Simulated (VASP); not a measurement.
# B (P6/mmm) in VASP: notebook

Runs on B. Level: PBE. Tasks: single point.

Everything below comes from runs of VASP 6.6.1. Logs are shortened: lines on timing, memory, paths and dates and some standing lists are left out, and cuts for length are marked.

## 1. The cell of the first run

The structure is hexagonal, space group P6/mmm (No. 191). The conventional cell has a = 2.863 Å, b = 2.863 Å, c = 2.826 Å, α = 90.00°, β = 90.00°, γ = 120.00°. B (site symmetry 6/mmm) has 20 B at 2.17 to 2.86 Å within 2.9 Å. Within 2.2 Å of B (site symmetry -6m2) lie 9 B at 1.65 to 2.17 Å.

This isn't the form of B at room conditions, which is rhombohedral.

## 2. Single point, PBE

Input file INCAR:

```
SYSTEM = B
ALGO = Normal
EDIFF = 1E-6
ENCUT = 520
GGA = PE
ISIF = 2
ISMEAR = -1
LASPH = .True.
LCHARG = .False.
LREAL = .False.
LWAVE = .False.
NBANDS = 12
NELM = 80
PREC = Accurate
SIGMA = 0.1
```

Input file KPOINTS:

```
k-points
0
Gamma
  11 11 15
  0 0 0
```

Input file POSCAR:

```
B
1.0
    2.8628080478      0.0000000000      0.0000000000
   -1.4314040239      2.4792644955      0.0000000000
    0.0000000000      0.0000000000      2.8258455329
B
3
Direct
    0.0000000000      0.0000000000      0.0000000000
    0.3333333333      0.6666666667      0.5000000000
    0.6666666667      0.3333333333      0.5000000000
```

Potentials or basis: VASP PAW PBE potentials, release 64 (B).

Launch:

```sh
> cat potpaw_PBE.64/B/POTCAR > POTCAR
> mpirun -np 1 vasp_std > vasp.out
```

OUTCAR:

```text
SYSTEM = B
   EDIFF = 1E-6
   ENCUT = 520
   GGA = PE
   ISIF = 2
   ISMEAR = -1
   LASPH = .True.
   LREAL = .False.
   NELM = 80
   PREC = Accurate

 ion  position               nearest neighbor table
   1  0.000  0.000  0.000-
   2  0.333  0.667  0.500-   3 1.65   3 1.65   3 1.65
   3  0.667  0.333  0.500-   2 1.65   2 1.65   2 1.65

  LATTYP: Found a hexagonal cell.
 ALAT       =     2.8628080478
 C/A-ratio  =     0.9870887205

  Lattice vectors:

 A1 = (   2.8628080478,   0.0000000000,   0.0000000000)
 A2 = (  -1.4314040239,   2.4792644955,   0.0000000000)
 A3 = (   0.0000000000,   0.0000000000,   2.8258455329)

Analysis of symmetry for initial positions (statically):
=====================================================================
 Subroutine PRICEL returns:
 Original cell was already a primitive cell.

 Routine SETGRP: Setting up the symmetry group for a
 hexagonal supercell.

 Subroutine GETGRP returns: Found 24 space group operations
 (whereof 24 operations were pure point group operations)
 out of a pool of 24 trial point group operations.

The static configuration has the point symmetry D_6h.

Analysis of symmetry for dynamics (positions and initial velocities):
=====================================================================
 Subroutine PRICEL returns:
 Original cell was already a primitive cell.

 Routine SETGRP: Setting up the symmetry group for a
 hexagonal supercell.

 Subroutine GETGRP returns: Found 24 space group operations
 (whereof 24 operations were pure point group operations)
 out of a pool of 24 trial point group operations.

The dynamic configuration has the point symmetry D_6h.

 Subroutine INISYM returns: Found 24 space group operations
 (whereof 24 operations are pure point group operations),
 and found     1 'primitive' translations

----------------------------------------------------------------------------------------

                                     Primitive cell

  volume of cell :      20.0569

  direct lattice vectors                    reciprocal lattice vectors
     2.862808048  0.000000000  0.000000000     0.349307387  0.201672714  0.000000000
    -1.431404024  2.479264495  0.000000000     0.000000000  0.403345428  0.000000000
     0.000000000  0.000000000  2.825845533     0.000000000  0.000000000  0.353876384

  length of vectors
     2.862808048  2.862808048  2.825845533     0.403345428  0.403345428  0.353876384

  position of ions in fractional coordinates (direct lattice)
     0.000000000  0.000000000  0.000000000
     0.333333333  0.666666667  0.500000000
     0.666666667  0.333333333  0.500000000

  ion indices of the primitive-cell ions
   primitive index   ion index
                 1           1
                 2           2
                 3           3

----------------------------------------------------------------------------------------

 KPOINTS: k-points

Automatic generation of k-mesh.
 Grid dimensions read from file:
 generate k-points for:   11   11   15

 Generating k-lattice:

  Cartesian coordinates                     Fractional coordinates (reciprocal lattice)
     0.031755217  0.018333883  0.000000000     0.090909091  0.000000000  0.000000000
     0.000000000  0.036667766  0.000000000     0.000000000  0.090909091  0.000000000
     0.000000000  0.000000000  0.023591759     0.000000000  0.000000000  0.066666667

  Length of vectors
     0.036667766  0.036667766  0.023591759

  Shift w.r.t. Gamma in fractional coordinates (k-lattice)
     0.000000000  0.000000000  0.000000000

 Subroutine IBZKPT returns following result:
 ===========================================

 Found    128 irreducible k-points:

 Following reciprocal coordinates:
            Coordinates               Weight
  0.000000  0.000000  0.000000      1.000000
  0.090909  0.000000  0.000000      6.000000
  0.181818  0.000000  0.000000      6.000000
  0.272727  0.000000  0.000000      6.000000
  0.363636  0.000000  0.000000      6.000000
  0.454545  0.000000  0.000000      6.000000
[... 16 lines left out ...]
  0.090909  0.090909  0.066667     12.000000
  0.181818  0.090909  0.066667     24.000000
 [... further k-points ...]
   k-points           NKPTS =    128   k-points in BZ     NKDIM =    128   number of bands    NBANDS=     12
   number of dos      NEDOS =    301   number of ions     NIONS =      3
   total plane-waves  NPLWV =  13824
   dimension x,y,z NGX =    24 NGY =   24 NGZ =   24
   dimension x,y,z NGXF=    48 NGYF=   48 NGZF=   48
   ions per type =               3
   NGX,Y,Z   is equivalent  to a cutoff of  13.94, 13.94, 14.12 a.u.
   NGXF,Y,Z  is equivalent  to a cutoff of  27.87, 27.87, 28.24 a.u.
 SYSTEM =  B
   PREC   = accura    normal or accurate (medium, high low for compatibility)
   ISTART =      0    job   : 0-new  1-cont  2-samecut
   ICHARG =      2    charge: 1-file 2-atom 10-const
   ISPIN  =      1    spin polarized calculation?
   LNONCOLLINEAR =      F non collinear calculations
   LSORBIT =      F    spin-orbit coupling
   LASPH  =      T    aspherical Exc in radial PAW
   ENCUT  =  520.0 eV  38.22 Ry    6.18 a.u.   5.32  5.32  5.25*2*pi/ulx,y,z
   NELM   =     80;   NELMIN=  2; NELMDL= -5     # of ELM steps
   EDIFF  = 0.1E-05   stopping-criterion for ELM
   LREAL  =      F    real-space projection
[... 7 lines left out ...]
   TEBEG  =    0.0;   TEEND  =   0.0 temperature during run
   PSTRESS=    0.0 pullay stress
   NELECT =       9.0000    total number of electrons
   NUPDOWN=      -1.0000    fix difference up-down
   EMIN   =  10.00;   EMAX   =-10.00  energy-range for DOS
   EFERMI =   0.00;   METHOD = LEGACY
   ISMEAR =    -1;   SIGMA  =   0.10  broadening in eV -4-tet -1-fermi 0-gaus
   EFERMI_NEDOS =   21; number of points for ismear=-14 and -15
   IALGO  =     38    algorithm
   IMIX   =      4    mixing-type and parameters
     AMIX     =   0.40;   BMIX     =  1.00
     AMIX_MAG =   1.60;   BMIX_MAG =  1.00
  volume/ion in A,a.u.               =       6.69        45.12
  Fermi-wavevector in a.u.,A,eV,Ry     =   1.253337  2.368463 21.372758  1.570853
  Thomas-Fermi vector in A             =   2.387195
   LORBIT       =      0    0 simple, 1 ext, 2 COOP (PROOUT), +10 PAW based schemes
   GGA     = PE    functional components
[... 5 lines left out ...]
 non-spin polarized calculation
  energy-cutoff  :      520.00
  volume of cell :       20.06
 maximum number of plane-waves:       556
 NGX is ok and might be reduce to    24
   NGX = 11   NGY = 11   NGZ = 11

 number of electron       9.0000000 magnetization

 Free energy of the ion-electron system (eV)
  ---------------------------------------------------
  ext. energy  EPLUGINS =         0.00000000
  ---------------------------------------------------
  free energy    TOTEN  =       -17.06030309 eV

  energy without entropy =      -17.04790730  energy(sigma->0) =      -17.05410520

 E-fermi :   8.1796     XC(G=0): -12.3358

 val. band max:        8.1616948008   @ k =   0.1818   0.0909   0.4667
 cond. band min:       8.1844271257   @ k =   0.2727   0.2727   0.0667
 fundamental gap:      0.0227323249
 Fermi energy:         8.1796262114

 k-point     1 :       0.0000    0.0000    0.0000
  band No.  band energies     occupation
      1      -8.7960      2.00000
      2       3.8830      2.00000
      3       7.0819      1.99997
      4       7.0819      1.99997
      5       9.0210      0.00044
      6       9.0210      0.00044
      7      10.3282      0.00000
      8      17.7006      0.00000
      9      17.7072      0.00000
     10      19.0419      0.00000
     11      20.4273      0.00000
     12      21.9109      0.00000

 k-point     2 :       0.0909    0.0000    0.0000
  band No.  band energies     occupation
      1      -8.6364      2.00000
      2       4.0710      2.00000
      3       5.7231      2.00000
      4       6.1141      2.00000
      5       9.5851      0.00000
      6      10.2003      0.00000
      7      10.4389      0.00000
      8      17.9161      0.00000
      9      18.3474      0.00000
     10      18.5982      0.00000
     11      19.9041      0.00000
     12      21.7824      0.00000

 k-point     3 :       0.1818    0.0000    0.0000
  band No.  band energies     occupation
      1      -8.1583      2.00000
      2       3.4338      2.00000
      3       4.6338      2.00000
      4       4.8236      2.00000
      5       9.8786      0.00000
      6      10.7895      0.00000
      7      12.0412      0.00000
      8      17.2225      0.00000
      9      17.8887      0.00000
     10      18.8116      0.00000
     11      19.6821      0.00000
     12      21.6362      0.00000
[... 286 lines left out ...]
 k-point    23 :       0.0909    0.0909    0.0667
  band No.  band energies     occupation
      1      -8.2508      2.00000
      2       3.9038      2.00000
      3       4.5441      2.00000
      4       4.6921      2.00000
      5      10.3336      0.00000
      6      11.2046      0.00000
      7      11.2703      0.00000
      8      17.4694      0.00000
      9      17.4749      0.00000
     10      19.3846      0.00000
     11      19.4743      0.00000
     12      21.7600      0.00000

 k-point    24 :       0.1818    0.0909    0.0667
  band No.  band energies     occupation
      1      -7.6147      2.00000
      2       2.3527      2.00000
      3       3.5073      2.00000
      4       4.6694      2.00000
      5      10.5612      0.00000
      6      11.7463      0.00000
      7      12.7003      0.00000
      8      15.5963      0.00000
      9      16.9375      0.00000
     10      18.5871      0.00000
     11      19.8397      0.00000
     12      22.6542      0.00000

 [... further k-points ...]

------------------------ aborting loop because EDIFF is reached ----------------------------------------

  FORCE on cell =-STRESS in cart. coord.  units (eV):
  Direction    XX          YY          ZZ          XY          YZ          ZX
  --------------------------------------------------------------------------------------
  -------------------------------------------------------------------------------------
  Total        0.0061019      0.0061019     -0.0113990      0.0000000      0.0000000      0.0000000
  in kB        0.4874299      0.4874299     -0.9105718      0.0000000      0.0000000      0.0000000
  external PRESSURE =       0.0214293 kB  Pullay stress =       0.0000000 kB

 VOLUME and BASIS-vectors are now :
 -----------------------------------------------------------------------------
  energy-cutoff  :      520.00
  volume of cell :       20.06
      direct lattice vectors                 reciprocal lattice vectors
     2.862808048  0.000000000  0.000000000     0.349307387  0.201672714  0.000000000
    -1.431404024  2.479264495  0.000000000     0.000000000  0.403345428  0.000000000
     0.000000000  0.000000000  2.825845533     0.000000000  0.000000000  0.353876384

 POSITION                                       TOTAL-FORCE (eV/Angst)
 -----------------------------------------------------------------------------------
      0.00000      0.00000      0.00000        -0.000000     -0.000000      0.000000
     -0.00000      1.65284      1.41292        -0.000000     -0.000000      0.000000
      1.43140      0.82642      1.41292         0.000000      0.000000      0.000000
 -----------------------------------------------------------------------------------
    total drift:                                0.000000     -0.000000      0.000000

  FREE ENERGIE OF THE ION-ELECTRON SYSTEM (eV)
  ---------------------------------------------------
  free  energy   TOTEN  =       -17.0603030861 eV

  energy  without entropy=      -17.0479073043  energy(sigma->0) =      -17.05410520
```

Run time: 25 s. Hardware: 1 thread of Intel Xeon 8259CL, shared host; peak memory 0.14 GiB.

What came out:

| Quantity | Value |
| --- | --- |
| Free energy | -17.0603 eV |
| Pressure | 0.0 GPa |
| Band gap on the k mesh | zero (an odd number of electrons rules out a gap without spin polarisation) |

## 3. Single point, PBE (5.88 Å³/atom)

This run uses another cell than the first one, of 5.88 Å³/atom.

Input file INCAR:

```
SYSTEM = B
ALGO = Normal ; EDIFF = 1E-6
ENCUT = 520 ; GGA = PE
ISIF = 2 ; ISMEAR = -1
LASPH = .True. ; LCHARG = .False.
LREAL = .False. ; LWAVE = .False.
NBANDS = 12 ; NELM = 60
PREC = Accurate ; SIGMA = 0.1
```

Input file KPOINTS:

```
k-points
0
Gamma
  14 14 13
  0 0 0
```

Input file POSCAR:

```
B
1.0
    2.7433830654      0.0000000000      0.0000000000
   -1.3716915327      2.3758394270      0.0000000000
    0.0000000000      0.0000000000      2.7079624798
B
3
Direct
    0.0000000000      0.0000000000      0.0000000000
    0.3333333333      0.6666666667      0.5000000000
    0.6666666667      0.3333333333      0.5000000000
```

Potentials or basis: VASP PAW PBE potentials, release 64 (B).

Launch:

```sh
> cat potpaw_PBE.64/B/POTCAR > POTCAR
> mpirun -np 1 vasp_std > vasp.out
```

Run time: 32 s. Hardware: 1 thread of Intel Xeon 8259CL, shared host; peak memory 0.14 GiB.

It converged, with:

| Property | Result |
| --- | --- |
| Free energy | -16.8009 eV |
| Pressure | 36.9 GPa |
| Band gap on the k mesh | zero (an odd number of electrons rules out a gap without spin polarisation) |

Stress tensor (GPa, compression positive):
```
43.66  0.00  0.00
 0.00 43.66  0.00
 0.00  0.00 23.43
```

Levels at points of the mesh, in eV from the Fermi level:
```tsv
k point	band 1	band 2	band 3	band 4	band 5	band 6	band 7	band 8	band 9
(0.00, 0.00, 0.00)	-18.29	-4.82	-1.19	-1.19	0.84	0.84	3.02	10.42	10.97
(0.50, 0.00, 0.00)	-13.39	-12.97	-6.10	1.08	1.55	2.22	5.63	6.57	7.93
```

Caveat: the cell stands under pressure.

## 4. Single point, PBE (7.22 Å³/atom)

This run uses another cell than the first one, of 7.22 Å³/atom.

Input file INCAR:

```
  ALGO = Normal
  EDIFF = 1E-7
  ENCUT = 520
  GGA = PE
  ISIF = 2
  ISMEAR = -1
  LASPH = T
  LCHARG = T
  LELF = T
  LREAL = F
  LVHAR = T
  LWAVE = F
  NBANDS = 12
  NELM = 80
  PREC = Accurate
  SIGMA = 0.1
```

Input file KPOINTS:

```
k-points
0
Gamma
  14 14 13
```

Input file POSCAR:

```
B
1.0
    2.9371997410      0.0000000000      0.0000000000
   -1.4685998705      2.5436895917      0.0000000000
    0.0000000000      0.0000000000      2.8992767341
B
3
Direct
    0.0000000000      0.0000000000      0.0000000000
    0.3333333333      0.6666666667      0.5000000000
    0.6666666667      0.3333333333      0.5000000000
```

Potentials or basis: VASP PAW PBE potentials, release 64 (B).

Launch:

```sh
> cat potpaw_PBE.64/B/POTCAR > POTCAR
> mpirun -np 1 vasp_std > vasp.out
```

OUTCAR:

```text
EDIFF = 1E-7
   ENCUT = 520
   GGA = PE
   ISIF = 2
   ISMEAR = -1
   LASPH = T
   LREAL = F
   NELM = 80
   PREC = Accurate

 ion  position               nearest neighbor table
   1  0.000  0.000  0.000-
   2  0.333  0.667  0.500-   3 1.70   3 1.70   3 1.70
   3  0.667  0.333  0.500-   2 1.70   2 1.70   2 1.70

  LATTYP: Found a hexagonal cell.
 ALAT       =     2.9371997410
 C/A-ratio  =     0.9870887205

[... 550 lines left out ...]

------------------------ aborting loop because EDIFF is reached ----------------------------------------

  FORCE on cell =-STRESS in cart. coord.  units (eV):
  Direction    XX          YY          ZZ          XY          YZ          ZX
  --------------------------------------------------------------------------------------
  -------------------------------------------------------------------------------------
  Total       -2.4192831     -2.4192831     -1.3083470     -0.0000000      0.0000000     -0.0000000
  in kB     -178.9410610   -178.9410610    -96.7712334     -0.0000000      0.0000000     -0.0000000
  external PRESSURE =    -151.5511185 kB  Pullay stress =       0.0000000 kB

 VOLUME and BASIS-vectors are now :
 -----------------------------------------------------------------------------
  energy-cutoff  :      520.00
  volume of cell :       21.66
      direct lattice vectors                 reciprocal lattice vectors
     2.937199741  0.000000000  0.000000000     0.340460332  0.196564865  0.000000000
    -1.468599871  2.543689592  0.000000000     0.000000000  0.393129729  0.000000000
     0.000000000  0.000000000  2.899276734     0.000000000  0.000000000  0.344913608

 POSITION                                       TOTAL-FORCE (eV/Angst)
 -----------------------------------------------------------------------------------
      0.00000      0.00000      0.00000        -0.000000      0.000000      0.000000
     -0.00000      1.69579      1.44964         0.000000     -0.000000      0.000000
      1.46860      0.84790      1.44964        -0.000000      0.000000     -0.000000
 -----------------------------------------------------------------------------------
    total drift:                                0.000000     -0.000000      0.000000

  FREE ENERGIE OF THE ION-ELECTRON SYSTEM (eV)
  ---------------------------------------------------
  free  energy   TOTEN  =       -16.9757656328 eV

  energy  without entropy=      -16.9598744316  energy(sigma->0) =      -16.96782003
```

stdout:

```text
POSCAR found type information on POSCAR B
 POSCAR found :  1 types and       3 ions
 scaLAPACK will be used
 LDA part: xc-table for (Slater+PW92), standard interpolation
 POSCAR, INCAR and KPOINTS ok, starting setup
 FFT: planning ... GRIDC
 FFT: planning ... GRID_SOFT
 FFT: planning ... GRID
 WAVECAR not read
 entering main loop
```

It took 50 s on 1 thread of Intel Xeon 8259CL, shared host; peak memory 0.15 GiB.

What came out:

| Property | Result |
| --- | --- |
| Free energy | -16.9758 eV |
| Pressure | -15.2 GPa |
| Band gap on the k mesh | zero (an odd number of electrons rules out a gap without spin polarisation) |

Stress tensor (GPa, compression positive):
```
-17.89   0.00   0.00
  0.00 -17.89   0.00
  0.00   0.00  -9.68
```

Levels at points of the mesh, in eV from the Fermi level:
| k point | band 2 | band 3 | band 4 | band 5 | band 6 | band 7 |
| --- | --- | --- | --- | --- | --- | --- |
| (0.00, 0.00, 0.00) | -3.92 | -0.97 | -0.97 | 0.92 | 0.92 | 1.69 |
| (0.50, 0.00, 0.00) | -11.43 | -5.09 | 1.05 | 1.11 | 1.56 | 4.59 |

Caveat: the cell stands under tension.

## 5. Single point, PBE (7.49 Å³/atom)

This run uses another cell than the first one, of 7.49 Å³/atom.

Input file INCAR:

```
  PREC = Accurate
  ENCUT = 520
  EDIFF = 1E-6
  ISMEAR = -1
  SIGMA = 0.1
  LREAL = F
  LASPH = T
  NELM = 100
  ALGO = Normal
  ISIF = 2
  LWAVE = F
  LCHARG = F
  GGA = PE
  NBANDS = 12
```

Input file KPOINTS:

```
regular mesh
0
Gamma
  14 14 13
```

Input file POSCAR:

```
B
1.0
    2.9730227806      0.0000000000      0.0000000000
   -1.4865113903      2.5747132540      0.0000000000
    0.0000000000      0.0000000000      2.9346372524
B
3
Direct
    0.0000000000      0.0000000000      0.0000000000
    0.3333333333      0.6666666667      0.5000000000
    0.6666666667      0.3333333333      0.5000000000
```

Launch:

```sh
> cat potpaw_PBE.64/B/POTCAR > POTCAR
> mpirun -np 1 vasp_std > vasp.out
```

It took 46 s on 1 thread of Intel Xeon 8259CL, shared host; peak memory 0.15 GiB.

Results (log left out):

* Free energy: -16.8857 eV
* Pressure: -20.8 GPa
* Band gap on the k mesh: zero (an odd number of electrons rules out a gap without spin polarisation)

Stress tensor (GPa, compression positive):
```
-24.68   0.00   0.00
  0.00 -24.68   0.00
  0.00   0.00 -13.08
```

Levels at points of the mesh, in eV from the Fermi level:
```tsv
k point	band 2	band 3	band 4	band 5	band 6	band 7
(0.00, 0.00, 0.00)	-3.77	-0.92	-0.92	0.94	0.94	1.45
(0.50, 0.00, 0.00)	-11.17	-4.92	0.86	1.12	1.56	4.43
```

Caveat: the cell stands under tension.

## 6. The runs side by side

```tsv
cell	k mesh	gap on the mesh (eV)	pressure (GPa)
a = 2.863, b = 2.863, c = 2.826 Å, angles 90.0, 90.0, 120.0°, 3 atoms	11 × 11 × 15	none	0.0
a = 2.743, b = 2.743, c = 2.708 Å, angles 90.0, 90.0, 120.0°, 3 atoms	14 × 14 × 13	none	36.9
a = 2.937, b = 2.937, c = 2.899 Å, angles 90.0, 90.0, 120.0°, 3 atoms	14 × 14 × 13	none	-15.2
a = 2.973, b = 2.973, c = 2.935 Å, angles 90.0, 90.0, 120.0°, 3 atoms	14 × 14 × 13	none	-20.8
```

Alike in all rows: task single point; level PBE; potentials or basis VASP PAW PBE potentials, release 64 (B); no spin polarisation; cutoff (eV) 520; smearing fermi-dirac 0.1 eV.

Caveats: the cell stands under tension (at least some runs); the cell stands under pressure (at least some runs).

Absolute energies hang on the potentials; compare differences alone.
